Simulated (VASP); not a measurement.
Set up this calculation in VASP 6.6.1, as the native input.

```yaml
Task: single point
Functional: r2SCAN
Potentials_or_basis: VASP PAW PBE potentials, release 64 (Gd)
Cutoff: 520 eV
k_mesh: 10 × 10 × 6
Occupations: methfessel-paxton, width 0.1 eV
Spin: collinear spin, ferromagnetic start
Starting_moments: "[7.588, 7.588] μB"
Dipole_correction: no
Further_INCAR_settings: ALGO = Normal; EDIFF = 1e-07; NBANDS = 29
```

Crystal: Gd.

```
CELL_PARAMETERS angstrom
3.63951 0.00000 0.00000
-1.81975 3.15190 0.00000
0.00000 0.00000 5.91104
ATOMIC_POSITIONS crystal
Gd 0.33333 0.66667 0.25000
Gd 0.66667 0.33333 0.75000
```

The input as run:

POSCAR

```
Gd
1.0
    3.6395052102      0.0000000000      0.0000000000
   -1.8197526051      3.1519039692      0.0000000000
    0.0000000000      0.0000000000      5.9110370954
Gd
2
Direct
    0.3333333333      0.6666666667      0.2500000000
    0.6666666667      0.3333333333      0.7500000000
```

INCAR.step1

```
SYSTEM = Gd
PREC = Accurate ; ENCUT = 520
ISMEAR = 1 ; SIGMA = 0.1
LREAL = .FALSE. ; LASPH = .TRUE.
NELM = 150 ; ISPIN = 2
MAGMOM = 7.588 7.588 ; LMAXMIX = 6
NBANDS = 29 ; GGA = PE
ALGO = Normal ; EDIFF = 1E-4
LWAVE = .TRUE. ; LCHARG = .FALSE.
```

INCAR.step2

```
SYSTEM = Gd
PREC = Accurate ; ENCUT = 520
EDIFF = 1E-7 ; ISMEAR = 1
SIGMA = 0.1 ; LREAL = .FALSE.
LASPH = .TRUE. ; NELM = 150
ALGO = Normal ; ISIF = 2
LWAVE = .FALSE. ; LCHARG = .TRUE.
ISPIN = 2 ; MAGMOM = 7.588 7.588
LORBIT = 11 ; LMAXMIX = 6
METAGGA = R2SCAN ; LMIXTAU = .TRUE.
LELF = .TRUE. ; LVHAR = .TRUE.
NBANDS = 29 ; ISTART = 1
```

KPOINTS

```
regular mesh
0
G
  10 10 6
  0 0 0
```

Potentials or basis: VASP PAW PBE potentials, release 64 (Gd).

The run is started by

```console
$ cat potpaw_PBE.64/Gd/POTCAR > POTCAR
$ cp INCAR.step1 INCAR
$ mpirun -np 1 vasp_std > vasp.out
$ cp INCAR.step2 INCAR
$ mpirun -np 1 vasp_std > vasp.out
```

It gave:

| Property | Result |
| --- | --- |
| Pressure | -0.1 GPa |
| Net moment | 15.89 μB per cell |
| Site moments | Gd +7.08 μB |
| Valence electrons inside the program's atomic spheres | Gd 15.18 |

Caveat: the PAW data sets were made with another functional, which shifts forces and pressure a little.

It took 29 min on 1 thread of Intel Xeon 8259CL, with other jobs on the host, peak memory 0.35 GiB.
